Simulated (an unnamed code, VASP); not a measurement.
**Two plane-wave programs on AgO3**

```
Ag O
1.0
     4.28611    0.00000    0.00000
    -2.14306    3.71188    0.00000
     0.00000    0.00000    6.51972
Ag O
2 6
Direct
  0.33333 0.66667 0.25000
  0.66667 0.33333 0.75000
  0.83268 0.66535 0.25000
  0.16732 0.83268 0.75000
  0.33465 0.16732 0.25000
  0.16732 0.33465 0.75000
  0.83268 0.16732 0.25000
  0.66535 0.83268 0.75000
```

Alike in both runs: functional PBE; k mesh 6 × 6 × 4; occupations gaussian, width 0.1 eV; no spin polarisation.

The unnamed code relaxed the structure, and its values are those at the end. VASP's run is a single point on that final structure, the one shown.

```csv
,VASP,unnamed code
version,VASP 6.6.1,unnamed code
potentials or method,"VASP PAW PBE potentials, release 64 (Ag, O)","scalar-relativistic, plane waves, PAW"
plane-wave cutoff (eV),520,420
valence electrons in the cell,58,74
```

```tsv
	VASP	unnamed code	unnamed code less VASP
gap on the k mesh at the Fermi level (eV)	none	none	-
pressure (GPa)	-0.2	0.1	+0.27
```

A gap of «none» marks a metal or a gap that the smearing closes. VASP's potentials hold 58 valence electrons a cell and the unnamed code's 74, so a difference there can come from the potentials and not from the codes.

How long it took:

|  | unnamed code | VASP |
| --- | --- | --- |
| wall time | 287 s | not given |
| run on | 1 thread | 1 core |
| processor | Intel Xeon Platinum 8259CL (Skylake/Cascade Lake) | virtual AMD Turin |
| launch command | `dft run input.yaml --threads 1 --pin off --max-ram 2560MiB --backend cpu --events-out ev --progress --plain --runs-dir out` | `mpirun -np 1 vasp_std > vasp.out` |

Each run was timed once on a shared host, so it is rough. The unnamed code's time covers its whole relaxation, of 40 steps. The unnamed code was a development build.
